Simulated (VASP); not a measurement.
# Si (a cell with a defect) in VASP: further runs

The runs below take Si (a cell with a defect) through single point, with PBE.

All numbers are computed with VASP 6.6.1; they aren't measurements. Logs are shortened: lines on timing, memory, paths and dates and some standing lists are left out, and cuts for length are marked.

## Step 1: The cell of the first run

The cell holds a defect, 17 atoms: a = 7.679 Å, b = 7.679 Å, c = 7.679 Å, α = 60.00°, β = 60.00°, γ = 60.00°.

## Step 2: Single point, PBE

INCAR

```
PREC = Accurate
ENCUT = 400
EDIFF = 1E-6
ISMEAR = 0
SIGMA = 0.02
LREAL = False
LASPH = True
NELM = 120
ALGO = Normal
ISIF = 2
LWAVE = False
LCHARG = False
GGA = PE
NBANDS = 48
GGA_COMPAT = False
```

KPOINTS

```
regular mesh
0
Gamma
  2 2 2
```

POSCAR

```
Si
1.0
    0.0000000000      5.4300000000      5.4300000000
    5.4300000000      0.0000000000      5.4300000000
    5.4300000000      5.4300000000      0.0000000000
Si
17
Direct
   -0.0069520777     -0.0092663861      0.0234722103
    0.1229199994      0.1211266198      0.1344654491
    0.0014909327      0.0006353502      0.5069224984
    0.1166488659      0.1158772110      0.6511921782
    0.0181532805      0.4923368470     -0.0047658734
    0.1233489407      0.6195693578      0.1340582899
    0.0015585437      0.4905526449      0.5066797896
    0.1653102761      0.6066898649      0.6207239598
    0.4942261892      0.0162218107     -0.0043829254
    0.6217885422      0.1211614766      0.1344209624
    0.4913135909      0.0006441710      0.5068878008
    0.6074048943      0.1643221297      0.6212073203
    0.4945960572      0.4923673676     -0.0047982422
    0.6508488776      0.6488098714      0.0497947867
    0.5236373372      0.5224341552      0.4305859693
    0.6076292730      0.6067000331      0.6206608355
    0.7880726271      0.7877679853      0.6364367507
```

Potentials or basis: VASP PAW PBE potentials, release 64 (Si).

Started as:

```bash
cat potpaw_PBE.64/Si/POTCAR > POTCAR
mpirun -np 1 vasp_std > vasp.out
```

OUTCAR:

```text
PREC = Accurate
   ENCUT = 400
   EDIFF = 1E-6
   ISMEAR = 0
   LREAL = False
   LASPH = True
   NELM = 120
   ISIF = 2
   GGA = PE

 ion  position               nearest neighbor table
   1  0.993  0.991  0.023-   6 2.33   2 2.33  10 2.33   4 2.33
   2  0.123  0.121  0.134-   1 2.33   5 2.33   9 2.33   3 2.34
   3  0.001  0.001  0.507-   2 2.34   4 2.35  17 2.40   8 2.48  12 2.48
   4  0.117  0.116  0.651-   1 2.33  11 2.35   3 2.35   7 2.35
   5  0.018  0.492  0.995-   2 2.33   6 2.33  14 2.35   8 2.35
   6  0.123  0.620  0.134-   1 2.33  13 2.33   5 2.33   7 2.34
   7  0.002  0.491  0.507-   6 2.34   4 2.35  17 2.41   8 2.48  16 2.48
   8  0.165  0.607  0.621-  15 2.30   5 2.35  17 2.48   7 2.48   3 2.48
   9  0.494  0.016  0.996-  10 2.33   2 2.33  14 2.35  12 2.35
  10  0.622  0.121  0.134-   1 2.33  13 2.33   9 2.33  11 2.34
  11  0.491  0.001  0.507-  10 2.34   4 2.35  17 2.40  16 2.48  12 2.48
  12  0.607  0.164  0.621-  15 2.29   9 2.35  17 2.47   3 2.48  11 2.48
  13  0.495  0.492  0.995-  10 2.33   6 2.33  14 2.35  16 2.35
  14  0.651  0.649  0.050-  13 2.35   5 2.35   9 2.35  15 2.39  17 2.59
  15  0.524  0.522  0.431-  12 2.29  16 2.30   8 2.30  14 2.39
  16  0.608  0.607  0.621-  15 2.30  13 2.35  17 2.48   7 2.48  11 2.48
  17  0.788  0.788  0.636-   3 2.40  11 2.40   7 2.41  12 2.47   8 2.48  16 2.48  14 2.59

  LATTYP: Found a face centered cubic cell.
 ALAT       =    10.8600000000

  Lattice vectors:

 A1 = (   0.0000000000,   5.4300000000,   5.4300000000)
 A2 = (   5.4300000000,   0.0000000000,   5.4300000000)
 A3 = (   5.4300000000,   5.4300000000,   0.0000000000)

Analysis of symmetry for initial positions (statically):
=====================================================================
 Subroutine PRICEL returns:
 Original cell was already a primitive cell.

 Routine SETGRP: Setting up the symmetry group for a
 face centered cubic supercell.

 Subroutine GETGRP returns: Found  1 space group operations
 (whereof  1 operations were pure point group operations)
 out of a pool of 48 trial point group operations.

The static configuration has the point symmetry C_1 .

Analysis of symmetry for dynamics (positions and initial velocities):
=====================================================================
 Subroutine PRICEL returns:
 Original cell was already a primitive cell.

 Routine SETGRP: Setting up the symmetry group for a
 face centered cubic supercell.

 Subroutine GETGRP returns: Found  1 space group operations
 (whereof  1 operations were pure point group operations)
 out of a pool of 48 trial point group operations.

[... 119 lines left out ...]
   ISIF   =      2    stress and relaxation
   ISYM   =      2    0-nonsym 1-usesym 2-fastsym
   POTIM  = 0.5000    time-step for ionic-motion
   TEBEG  =    0.0;   TEEND  =   0.0 temperature during run
   PSTRESS=    0.0 pullay stress
   NELECT =      68.0000    total number of electrons
   NUPDOWN=      -1.0000    fix difference up-down
   EMIN   =  10.00;   EMAX   =-10.00  energy-range for DOS
   EFERMI =   0.00;   METHOD = LEGACY
   ISMEAR =     0;   SIGMA  =   0.02  broadening in eV -4-tet -1-fermi 0-gaus
   EFERMI_NEDOS =   21; number of points for ismear=-14 and -15
   IALGO  =     38    algorithm
   IMIX   =      4    mixing-type and parameters
     AMIX     =   0.40;   BMIX     =  1.00
     AMIX_MAG =   1.60;   BMIX_MAG =  1.00
  volume/ion in A,a.u.               =      18.84       127.11
  Fermi-wavevector in a.u.,A,eV,Ry     =   0.976715  1.845724 12.979587  0.953973
  Thomas-Fermi vector in A             =   2.107356
   LORBIT       =      0    0 simple, 1 ext, 2 COOP (PROOUT), +10 PAW based schemes
   GGA     = PE    functional components
   LHFCALC =     F    Hartree Fock is set to
   AEXX    =    0.0000 exact exchange contribution
   IVDW    =     0    specifies the selected vdW correction
   LEPSILON=     F    determine dielectric tensor
   LRPA    =     F    only Hartree local field effects (RPA)
 non-spin polarized calculation
 Gauss-broadening in eV      SIGMA  =   0.02
  energy-cutoff  :      400.00
  volume of cell :      320.21
 maximum number of plane-waves:      5817
   NGX = 25   NGY = 25   NGZ = 25

 number of electron      68.0000000 magnetization

 Free energy of the ion-electron system (eV)
  ---------------------------------------------------
  ext. energy  EPLUGINS =         0.00000000
  ---------------------------------------------------
  free energy    TOTEN  =       -87.70136367 eV

  energy without entropy =      -87.69751337  energy(sigma->0) =      -87.69943852

 E-fermi :   6.8016     XC(G=0):  -9.6959

 val. band max:        6.7257008653   @ k =   0.0000   0.0000   0.0000
 cond. band min:       6.8065867037   @ k =   0.0000   0.5000   0.5000
 fundamental gap:      0.0808858385
 Fermi energy:         6.8016196119

 k-point     1 :       0.0000    0.0000    0.0000
  band No.  band energies     occupation
      1      -6.2312      2.00000
      2      -3.8637      2.00000
      3      -3.5853      2.00000
      4      -3.5848      2.00000
      5      -3.4117      2.00000
      6      -2.7495      2.00000
[... 381 lines left out ...]
     45      10.2948      0.00000
     46      10.3976      0.00000
 [bands above 46 left out]

------------------------ aborting loop because EDIFF is reached ----------------------------------------

  FORCE on cell =-STRESS in cart. coord.  units (eV):
  Direction    XX          YY          ZZ          XY          YZ          ZX
  --------------------------------------------------------------------------------------
  -------------------------------------------------------------------------------------
  Total        8.6148140      8.7089672      8.7100677     -1.0159147      1.0170507      1.0168336
  in kB       43.1049360     43.5760394     43.5815456     -5.0832132      5.0888974      5.0878114
  external PRESSURE =      43.4208403 kB  Pullay stress =       0.0000000 kB

 VOLUME and BASIS-vectors are now :
 -----------------------------------------------------------------------------
  energy-cutoff  :      400.00
  volume of cell :      320.21
      direct lattice vectors                 reciprocal lattice vectors
     0.000000000  5.430000000  5.430000000    -0.092081031  0.092081031  0.092081031
     5.430000000  0.000000000  5.430000000     0.092081031 -0.092081031  0.092081031
     5.430000000  5.430000000  0.000000000     0.092081031  0.092081031 -0.092081031

 POSITION                                       TOTAL-FORCE (eV/Angst)
 -----------------------------------------------------------------------------------
      5.50714      5.51970     10.77193         0.015952      0.001905     -0.001773
      1.38786      1.39760      1.32517         0.004953      0.006029      0.003861
      2.75604      2.76068      0.01155        -0.005252     -0.001165     -0.002897
      4.16519      4.16938      1.26262        -0.015725     -0.009228      0.009019
      8.07751      5.50269      2.77196        -0.004000     -0.003642      0.007206
      4.09220      1.39772      4.03405         0.004807      0.010041     -0.010214
[... 9 lines left out ...]
      6.66457      6.66962      6.59381         0.009362      0.018810      0.007038
      7.73343      7.73509      8.55681        -0.025046      0.001725     -0.002968
 -----------------------------------------------------------------------------------
    total drift:                                0.000051     -0.000054      0.000053

  FREE ENERGIE OF THE ION-ELECTRON SYSTEM (eV)
  ---------------------------------------------------
  free  energy   TOTEN  =       -87.7013636722 eV

  energy  without entropy=      -87.6975133731  energy(sigma->0) =      -87.69943852
```

stdout:

```text
POSCAR found type information on POSCAR Si
 POSCAR found :  1 types and      17 ions
 scaLAPACK will be used
 -----------------------------------------------------------------------------
|                                                                             |
|                                                                             |
|     You have a (more or less) 'large supercell' and for larger cells it     |
|     might be more efficient to use real-space projection operators.         |
|     Therefore, try LREAL= Auto in the INCAR file.                           |
|     Mind: For very accurate calculation, you might also keep the            |
|     reciprocal projection scheme (i.e. LREAL=.FALSE.).                      |
|                                                                             |
 -----------------------------------------------------------------------------

 LDA part: xc-table for (Slater+PW92), standard interpolation
 POSCAR, INCAR and KPOINTS ok, starting setup
 FFT: planning ... GRIDC
 FFT: planning ... GRID_SOFT
 FFT: planning ... GRID
 WAVECAR not read
 entering main loop
```

It took 2.4 min on 1 thread of Intel Xeon 8481C, shared host; peak memory 0.34 GiB.

Results:

* Free energy: -87.7014 eV
* Pressure: 4.3 GPa
* Largest force: 0.025 eV/Å
* Band gap on the k mesh: zero (bands 34 and 35 overlap by 0.08 eV)

Forces on the atoms (eV/Å):
```
Si   0.016  0.002 -0.002
Si   0.005  0.006  0.004
Si  -0.005 -0.001 -0.003
Si  -0.016 -0.009  0.009
Si  -0.004 -0.004  0.007
Si   0.005  0.010 -0.010
Si   0.012 -0.007  0.006
Si   0.007 -0.007 -0.017
Si   0.000  0.002 -0.002
Si   0.005 -0.003 -0.006
Si  -0.006  0.003  0.001
Si  -0.006  0.005 -0.005
Si  -0.006 -0.009  0.004
Si   0.004 -0.012  0.013
Si   0.004  0.002 -0.003
Si   0.009  0.019  0.007
Si  -0.025  0.002 -0.003
```

Caveat: the k points lie up to 0.50 Å⁻¹ apart.

## Step 3: Single point, PBE

INCAR

```
SYSTEM = Si
PREC = Accurate
ENCUT = 400
EDIFF = 1E-6
ISMEAR = 0
SIGMA = 0.02
LREAL = .FALSE.
LASPH = .TRUE.
NELM = 120
ALGO = Normal
ISIF = 2
LWAVE = .FALSE.
LCHARG = .FALSE.
GGA = PE
NBANDS = 48
GGA_COMPAT = .FALSE.
```

KPOINTS

```
regular mesh
0
G
  2 2 2
  0 0 0
```

POSCAR

```
Si
1.0
    0.0000000000      5.4300000000      5.4300000000
    5.4300000000      0.0000000000      5.4300000000
    5.4300000000      5.4300000000      0.0000000000
Si
17
Direct
   -0.0169334254     -0.0178549724      0.0473516575
    0.1264479742      0.1254814917      0.1318374770
    0.0055573665      0.0045039595      0.5097921731
    0.1076988029      0.1065802026      0.6733094843
    0.0094297422      0.4970700737     -0.0088054328
    0.1264260589      0.6109984346      0.1318070902
    0.0057436464      0.4743353591      0.5096465930
    0.1428394107      0.6160373849      0.6193729282
    0.4980596685      0.0083607735     -0.0088068140
    0.6118950276      0.1254907919      0.1318114180
    0.4754489871      0.0046307551      0.5097016575
    0.6171266114      0.1417617864      0.6193542357
    0.4979194291      0.4970074586     -0.0088002762
    0.6360694291      0.6349871087      0.0884145488
    0.5112435543      0.5101337937      0.4627144567
    0.6171019337      0.6160183241      0.6194142726
    0.8488838858      0.8477339779      0.4496588398
```

Potentials or basis: VASP PAW PBE potentials, release 64 (Si).

Started as:

```bash
cat potpaw_PBE.64/Si/POTCAR > POTCAR
mpirun -np 1 vasp_std > vasp.out
```

Run time: 99 s. Hardware: 1 thread of Intel Xeon 8481C, shared host; peak memory 0.34 GiB.

It converged, with:

* Free energy: -87.7697 eV
* Pressure: 4.8 GPa
* Largest force: 0.502 eV/Å
* Band gap on the k mesh: zero (bands 34 and 35 overlap by 0.10 eV)

Forces in eV/Å, atoms in the order of the input:
```
Si  -0.057 -0.059  0.060
Si  -0.003 -0.001 -0.012
Si   0.008  0.008 -0.044
Si  -0.010 -0.011  0.012
Si   0.020  0.006 -0.029
Si   0.009 -0.005  0.002
Si   0.050  0.013 -0.014
Si   0.038 -0.012 -0.038
Si   0.008  0.022 -0.027
Si  -0.006  0.010  0.000
Si   0.011  0.047 -0.012
Si  -0.012  0.040 -0.040
Si   0.022  0.026 -0.003
Si   0.094  0.092 -0.090
Si   0.080  0.078 -0.074
Si   0.035  0.035  0.014
Si  -0.288 -0.289  0.292
```

Stress tensor (GPa, compression positive):
```
 4.79 -0.50  0.50
-0.50  4.79  0.49
 0.50  0.49  4.81
```

Levels at points of the mesh, in eV from the Fermi level:
```
           k point  band 32  band 33  band 34  band 35  band 36  band 37
(0.00, 0.00, 0.00)    -0.75    -0.75    -0.45    -0.10    -0.10     0.13
(0.50, 0.00, 0.00)    -1.42    -1.14    -0.18     0.20     0.79     0.85
(0.00, 0.50, 0.00)    -1.42    -1.14    -0.18     0.20     0.79     0.85
(0.00, 0.00, 0.50)    -1.36    -1.36    -0.31     0.40     0.40     1.13
(0.50, 0.50, 0.50)    -1.42    -1.14    -0.18     0.20     0.79     0.85
(0.50, 0.50, 0.00)    -1.80    -0.87     0.01     0.50     1.18     1.29
(0.00, 0.50, 0.50)    -1.80    -0.87     0.01     0.50     1.18     1.29
(0.50, 0.00, 0.50)    -1.80    -0.87     0.01     0.50     1.18     1.29
```

Caveat: the k points lie up to 0.50 Å⁻¹ apart.

The gap in the log of VASP goes by the Fermi energy; the results here count the filled bands.